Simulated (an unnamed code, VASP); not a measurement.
WS2 in VASP and in the unnamed code

POSCAR

```
WS2
1.0
    4.9494132054      0.0000000000      0.0000000000
    0.0000000000      4.9494132054      0.0000000000
    0.0000000000      0.0000000000      4.9494132054
W S
2 4
Direct
    0.0000000000      0.0000000000      0.0000000000
    0.5000000000      0.5000000000      0.5000000000
    0.2500000000      0.2500000000      0.2500000000
    0.2500000000      0.7500000000      0.7500000000
    0.7500000000      0.7500000000      0.2500000000
    0.7500000000      0.2500000000      0.7500000000
```

INCAR.step1

```
ALGO = Normal
EDIFF = 1E-5
EDIFFG = -0.005
ENCUT = 550
GGA = PE
GGA_COMPAT = F
IBRION = 2
ISIF = 3
ISMEAR = 0
LASPH = T
LCHARG = F
LREAL = F
LWAVE = T
NELM = 120
NELMIN = 4
NSW = 100
PREC = Accurate
SIGMA = 0.1
```

The input INCAR.step2:

```
ALGO = Normal
EDIFF = 1E-7
EDIFFG = -0.04
ENCUT = 550
GGA_COMPAT = F
IBRION = 2
ISIF = 3
ISMEAR = 0
ISTART = 1
LASPH = T
LCHARG = F
LMIXTAU = T
LREAL = F
LWAVE = F
METAGGA = R2SCAN
NELM = 120
NELMIN = 4
NSW = 90
PREC = Accurate
SIGMA = 0.1
```

The input KPOINTS:

```
k-points
0
Gamma
  4 4 4
```

Input for the unnamed code:

```yaml
crystal:
  lattice:
    - [4.9494132054, 0.0, 0.0]
    - [0.0, 4.9494132054, 0.0]
    - [0.0, 0.0, 4.9494132054]
  atoms:
    - { symbol: W, position: [0.0, 0.0, 0.0] }
    - { symbol: W, position: [0.5, 0.5, 0.5] }
    - { symbol: S, position: [0.25, 0.25, 0.25] }
    - { symbol: S, position: [0.25, 0.75, 0.75] }
    - { symbol: S, position: [0.75, 0.75, 0.25] }
    - { symbol: S, position: [0.75, 0.25, 0.75] }
basis:
  ecutwfc: 500
kpoints:
  mp_grid: { grid: [4, 4, 4] }
hamiltonian:
  xc: r2scan
scf:
  occupations: { method: gaussian, width: 0.1 }
  lower_state_search: "off"
output:
  forces: true
  stress: true
  eigenvalues: true
relax:
  adjacent_minimum: "off"
  f_tol: 0.04
  max_steps: 70
  cell: { stress_tol: 0.4 }
```

Alike in both runs: task relaxation of cell and atoms; functional r2SCAN; k mesh 4 × 4 × 4; occupations gaussian, width 0.1 eV; no spin polarisation.

|  | VASP | unnamed code |
| --- | --- | --- |
| version | VASP 6.6.1 | unnamed code |
| potentials or method | VASP PAW PBE potentials, release 64 (W_sv, S) | scalar-relativistic, plane waves, PAW |
| plane-wave cutoff (eV) | 550 | 500 |
| valence electrons in the cell | 52 | 52 |

The unnamed code gave:

| Item | Value |
| --- | --- |
| gap on the k mesh at the Fermi level, each at its own relaxed structure (eV) | none |
| relaxed volume (Å³/atom) | 22.55 |
| relaxed length of the cell vector where the two differ most in proportion (Å) | 5.134 |

Q: What did VASP give for the same quantities?

A: gap on the k mesh at the Fermi level, each at its own relaxed structure (eV): none; relaxed volume (Å³/atom): 22.58; relaxed length of the cell vector where the two differ most in proportion (Å): 5.136.

VASP's potentials were made for PBE, not for r2SCAN. A gap of «none» marks a metal or a gap that the smearing closes.

Spin-orbit coupling is off throughout.

Run times:

- unnamed code: 19 s of wall time on 1 thread of an Intel Xeon 6975P-C (Granite Rapids), started by `dft run input.yaml --threads 1 --pin off --max-ram 2560MiB --backend cpu --events-out ev --progress --plain --runs-dir out`.

Each run was timed once on a shared host, so it is rough. The unnamed code's time covers its whole relaxation, of 5 steps. The unnamed code was a development build. These times show the scale of the cost.
